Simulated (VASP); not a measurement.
# AlGaN2 (P-4m2) in VASP: single point with LDA

Aim: the single point of AlGaN2 with LDA.

Everything below comes from runs of VASP 6.6.1. Logs are shortened: lines on timing, memory, paths and dates and some standing lists are left out, and cuts for length are marked.

## (1) The cell of the first run

Symmetry: P-4m2, No. 115, tetragonal system. Conventional cell: a = 2.991 Å, b = 2.991 Å, c = 4.568 Å, α = 90.00°, β = 90.00°, γ = 90.00°. Within 2.5 Å of Al (site symmetry -4m2) lie 4 N at 1.86 Å. Ga (site symmetry -4m2) has 4 N at 1.91 Å within 2.5 Å. Within 2.5 Å of N (site symmetry 2mm) lie 2 Al at 1.86 Å and 2 Ga at 1.91 Å.

## (2) Single point, LDA

INCAR

```
  PREC = Accurate
  ENCUT = 1330
  EDIFF = 1E-6
  ISMEAR = 0
  SIGMA = 0.02
  LREAL = False
  LASPH = True
  NELM = 120
  ALGO = Normal
  ISIF = 2
  LWAVE = False
  LCHARG = False
  GGA = CA
  NBANDS = 21
  GGA_COMPAT = False
```

KPOINTS

```
Automatic mesh
0
Gamma
  8 8 6
```

POSCAR

```
AlGaN2
1.0
    2.9906750084      0.0000000000      0.0000000000
    0.0000000000      2.9906750084      0.0000000000
    0.0000000000      0.0000000000      4.5676327194
Al Ga N
1 1 2
Direct
    0.5000000000      0.5000000000      0.5000000000
    0.0000000000      0.0000000000      0.0000000000
    0.5000000000      0.0000000000      0.7410137722
    0.0000000000      0.5000000000      0.2589862278
```

Potentials or basis: VASP PAW LDA potentials, release 64 (Al, Ga_d, N_h).

The run is started by

```console
cat potpaw_LDA.64/Al/POTCAR potpaw_LDA.64/Ga_d/POTCAR potpaw_LDA.64/N_h/POTCAR > POTCAR
mpirun -np 1 vasp_std > vasp.out
```

OUTCAR:

```text
PREC = Accurate
   ENCUT = 1330
   EDIFF = 1E-6
   ISMEAR = 0
   LREAL = False
   LASPH = True
   NELM = 120
   ISIF = 2
   GGA = CA

 ion  position               nearest neighbor table
   1  0.500  0.500  0.500-   3 1.86   4 1.86   3 1.86   4 1.86   2 3.11   2 3.11   2 3.11   2 3.11
                             2 3.11   2 3.11   2 3.11   2 3.11
   2  0.000  0.000  0.000-   3 1.91   4 1.91   4 1.91   3 1.91   1 3.11   1 3.11   1 3.11   1 3.11
                             1 3.11   1 3.11   1 3.11   1 3.11
   3  0.500  0.000  0.741-   1 1.86   1 1.86   2 1.91   2 1.91
   4  0.000  0.500  0.259-   1 1.86   1 1.86   2 1.91   2 1.91

  LATTYP: Found a simple tetragonal cell.
 ALAT       =     2.9906750084
 C/A-ratio  =     1.5272915668

  Lattice vectors:

 A1 = (   2.9906750084,   0.0000000000,   0.0000000000)
 A2 = (   0.0000000000,   2.9906750084,   0.0000000000)
 A3 = (   0.0000000000,   0.0000000000,   4.5676327194)

Analysis of symmetry for initial positions (statically):
=====================================================================
 Subroutine PRICEL returns:
 Original cell was already a primitive cell.

 Routine SETGRP: Setting up the symmetry group for a
 simple tetragonal supercell.

 Subroutine GETGRP returns: Found  8 space group operations
 (whereof  8 operations were pure point group operations)
 out of a pool of 16 trial point group operations.

The static configuration has the point symmetry D_2d.

Analysis of symmetry for dynamics (positions and initial velocities):
=====================================================================
 Subroutine PRICEL returns:
 Original cell was already a primitive cell.

 Routine SETGRP: Setting up the symmetry group for a
 simple tetragonal supercell.

 Subroutine GETGRP returns: Found  8 space group operations
 (whereof  8 operations were pure point group operations)
 out of a pool of 16 trial point group operations.

The dynamic configuration has the point symmetry D_2d.

 Subroutine INISYM returns: Found  8 space group operations
 (whereof  8 operations are pure point group operations),
 and found     1 'primitive' translations

----------------------------------------------------------------------------------------

                                     Primitive cell

  volume of cell :      40.8535

  direct lattice vectors                    reciprocal lattice vectors
     2.990675008  0.000000000  0.000000000     0.334372674  0.000000000  0.000000000
     0.000000000  2.990675008  0.000000000     0.000000000  0.334372674  0.000000000
     0.000000000  0.000000000  4.567632719     0.000000000  0.000000000  0.218931788

  length of vectors
     2.990675008  2.990675008  4.567632719     0.334372674  0.334372674  0.218931788

  position of ions in fractional coordinates (direct lattice)
     0.500000000  0.500000000  0.500000000
     0.000000000  0.000000000  0.000000000
     0.500000000  0.000000000  0.741013772
     0.000000000  0.500000000  0.258986228

  ion indices of the primitive-cell ions
   primitive index   ion index
                 1           1
                 2           2
                 3           3
                 4           4

----------------------------------------------------------------------------------------

 KPOINTS: Automatic mesh

Automatic generation of k-mesh.
 Grid dimensions read from file:
 generate k-points for:    8    8    6

 Generating k-lattice:

  Cartesian coordinates                     Fractional coordinates (reciprocal lattice)
     0.041796584  0.000000000  0.000000000     0.125000000  0.000000000  0.000000000
     0.000000000  0.041796584  0.000000000     0.000000000  0.125000000  0.000000000
     0.000000000  0.000000000  0.036488631     0.000000000  0.000000000  0.166666667

  Length of vectors
     0.041796584  0.041796584  0.036488631

  Shift w.r.t. Gamma in fractional coordinates (k-lattice)
     0.000000000  0.000000000  0.000000000

 Subroutine IBZKPT returns following result:
 ===========================================

 Found     60 irreducible k-points:

 Following reciprocal coordinates:
            Coordinates               Weight
  0.000000  0.000000  0.000000      1.000000
  0.125000  0.000000  0.000000      4.000000
  0.250000  0.000000  0.000000      4.000000
  0.375000  0.000000  0.000000      4.000000
  0.500000  0.000000  0.000000      2.000000
  0.125000  0.125000  0.000000      4.000000
[... 16 lines left out ...]
  0.375000  0.125000  0.166667     16.000000
  0.500000  0.125000  0.166667      8.000000
 [... further k-points ...]
   k-points           NKPTS =     60   k-points in BZ     NKDIM =     60   number of bands    NBANDS=     21
   number of dos      NEDOS =    301   number of ions     NIONS =      4
   total plane-waves  NPLWV =  69984
   dimension x,y,z NGX =    36 NGY =   36 NGZ =   54
   dimension x,y,z NGXF=    72 NGYF=   72 NGZF=  108
   ions per type =               1   1   2
   NGX,Y,Z   is equivalent  to a cutoff of  20.01, 20.01, 19.65 a.u.
   NGXF,Y,Z  is equivalent  to a cutoff of  40.02, 40.02, 39.31 a.u.
 SYSTEM =  unknown system
   PREC   = accura    normal or accurate (medium, high low for compatibility)
   ISTART =      0    job   : 0-new  1-cont  2-samecut
   ICHARG =      2    charge: 1-file 2-atom 10-const
   ISPIN  =      1    spin polarized calculation?
   LNONCOLLINEAR =      F non collinear calculations
   LSORBIT =      F    spin-orbit coupling
   LASPH  =      T    aspherical Exc in radial PAW
   ENCUT  = 1330.0 eV  97.75 Ry    9.89 a.u.   8.89  8.89 13.58*2*pi/ulx,y,z
   NELM   =    120;   NELMIN=  2; NELMDL= -5     # of ELM steps
   EDIFF  = 0.1E-05   stopping-criterion for ELM
   LREAL  =      F    real-space projection
   EDIFFG = 0.1E-04   stopping-criterion for IOM
   NSW    =      0    number of steps for IOM
   IBRION =     -1    ionic relax: 0-MD 1-quasi-New 2-CG
   NFREE  =      0    steps in history (QN), initial steepest desc. (CG)
   ISIF   =      2    stress and relaxation
   ISYM   =      2    0-nonsym 1-usesym 2-fastsym
   POTIM  = 0.5000    time-step for ionic-motion
   TEBEG  =    0.0;   TEEND  =   0.0 temperature during run
   PSTRESS=    0.0 pullay stress
   NELECT =      26.0000    total number of electrons
   NUPDOWN=      -1.0000    fix difference up-down
   EMIN   =  10.00;   EMAX   =-10.00  energy-range for DOS
   EFERMI =   0.00;   METHOD = LEGACY
   ISMEAR =     0;   SIGMA  =   0.02  broadening in eV -4-tet -1-fermi 0-gaus
   EFERMI_NEDOS =   21; number of points for ismear=-14 and -15
   IALGO  =     38    algorithm
   IMIX   =      4    mixing-type and parameters
     AMIX     =   0.40;   BMIX     =  1.00
     AMIX_MAG =   1.60;   BMIX_MAG =  1.00
  volume/ion in A,a.u.               =      10.21        68.92
  Fermi-wavevector in a.u.,A,eV,Ry     =   1.408173  2.661061 26.979697  1.982952
  Thomas-Fermi vector in A             =   2.530358
   LORBIT       =      0    0 simple, 1 ext, 2 COOP (PROOUT), +10 PAW based schemes
   GGA     = CA    functional components
   LHFCALC =     F    Hartree Fock is set to
   AEXX    =    0.0000 exact exchange contribution
   IVDW    =     0    specifies the selected vdW correction
   LEPSILON=     F    determine dielectric tensor
   LRPA    =     F    only Hartree local field effects (RPA)
 non-spin polarized calculation
 Gauss-broadening in eV      SIGMA  =   0.02
  energy-cutoff  :     1330.00
  volume of cell :       40.85
 maximum number of plane-waves:      4560
 NGX is ok and might be reduce to    36

 number of electron      25.9999999 magnetization

 Free energy of the ion-electron system (eV)
  ---------------------------------------------------
  ext. energy  EPLUGINS =         0.00000000
  ---------------------------------------------------
  free energy    TOTEN  =       -30.18137575 eV

  energy without entropy =      -30.18137575  energy(sigma->0) =      -30.18137575

 E-fermi :   6.6891     XC(G=0): -12.0688

 val. band max:        6.5938854213   @ k =   0.0000   0.0000   0.0000
 cond. band min:       9.5712219139   @ k =   0.5000   0.5000   0.0000
 fundamental gap:      2.9773364925
 Fermi energy:         6.6890894856

 k-point     1 :       0.0000    0.0000    0.0000
  band No.  band energies     occupation
      1      -9.4114      2.00000
      2      -7.8379      2.00000
      3      -6.6339      2.00000
      4      -6.6339      2.00000
      5      -6.6020      2.00000
      6      -6.4113      2.00000
[... 13 lines left out ...]
     20      18.7201      0.00000
     21      22.2669      0.00000

 k-point     2 :       0.1250    0.0000    0.0000
  band No.  band energies     occupation
      1      -9.2549      2.00000
      2      -7.8323      2.00000
      3      -6.6679      2.00000
      4      -6.6302      2.00000
      5      -6.5623      2.00000
      6      -6.4267      2.00000
[... 13 lines left out ...]
     20      18.5808      0.00000
     21      21.8749      0.00000

 k-point     3 :       0.2500    0.0000    0.0000
  band No.  band energies     occupation
      1      -8.8376      2.00000
      2      -7.8323      2.00000
      3      -6.6807      2.00000
      4      -6.6212      2.00000
      5      -6.4637      2.00000
      6      -6.4569      2.00000
[... 13 lines left out ...]
     20      18.7531      0.00000
     21      20.8254      0.00000
[... 457 lines left out ...]
 k-point    23 :       0.3750    0.1250    0.1667
  band No.  band energies     occupation
      1      -8.2245      2.00000
      2      -7.8356      2.00000
      3      -6.6399      2.00000
      4      -6.5672      2.00000
      5      -6.5290      2.00000
      6      -6.1137      2.00000
[... 13 lines left out ...]
     20      18.8991      0.00000
     21      19.6858      0.00000

 k-point    24 :       0.5000    0.1250    0.1667
  band No.  band energies     occupation
      1      -8.0488      2.00000
      2      -7.8478      2.00000
      3      -6.6285      2.00000
      4      -6.5471      2.00000
      5      -6.5445      2.00000
      6      -5.7292      2.00000
[... 13 lines left out ...]
     20      19.1374      0.00000
     21      19.4648      0.00000

 [... further k-points ...]

------------------------ aborting loop because EDIFF is reached ----------------------------------------

  FORCE on cell =-STRESS in cart. coord.  units (eV):
  Direction    XX          YY          ZZ          XY          YZ          ZX
  --------------------------------------------------------------------------------------
  -------------------------------------------------------------------------------------
  Total        3.5587873      3.5587873      0.2633120      0.0000000      0.0000000      0.0000000
  in kB      139.5670824    139.5670824     10.3264639      0.0000000      0.0000000      0.0000000
  external PRESSURE =      96.4868762 kB  Pullay stress =       0.0000000 kB

 VOLUME and BASIS-vectors are now :
 -----------------------------------------------------------------------------
  energy-cutoff  :     1330.00
  volume of cell :       40.85
      direct lattice vectors                 reciprocal lattice vectors
     2.990675008  0.000000000  0.000000000     0.334372674  0.000000000  0.000000000
     0.000000000  2.990675008  0.000000000     0.000000000  0.334372674  0.000000000
     0.000000000  0.000000000  4.567632719     0.000000000  0.000000000  0.218931788

 POSITION                                       TOTAL-FORCE (eV/Angst)
 -----------------------------------------------------------------------------------
      1.49534      1.49534      2.28382         0.000000     -0.000000      0.000000
      0.00000      0.00000      0.00000         0.000000      0.000000      0.000000
      1.49534      0.00000      3.38468        -0.000000     -0.000000     -0.032098
      0.00000      1.49534      1.18295        -0.000000     -0.000000      0.032098
 -----------------------------------------------------------------------------------
    total drift:                               -0.000000     -0.000000      0.000000

  FREE ENERGIE OF THE ION-ELECTRON SYSTEM (eV)
  ---------------------------------------------------
  free  energy   TOTEN  =       -30.1813757509 eV

  energy  without entropy=      -30.1813757509  energy(sigma->0) =      -30.18137575
```

It took 2.9 min on 1 thread of AMD EPYC 7R43 (Zen 3), shared host; peak memory 0.31 GiB.

Results:

```
Free energy            : -30.1814 eV
Pressure               : 9.6 GPa
Largest force          : 0.032 eV/Å
Band gap on the k mesh : 2.98 eV (least direct gap 3.21 eV)
```

Forces in eV/Å, atoms in the order of the input:
```
Al   0.000  0.000  0.000
Ga   0.000  0.000  0.000
N    0.000  0.000 -0.032
N    0.000  0.000  0.032
```

Caveat: the stress differs along the axes, from 1 to 14 GPa.
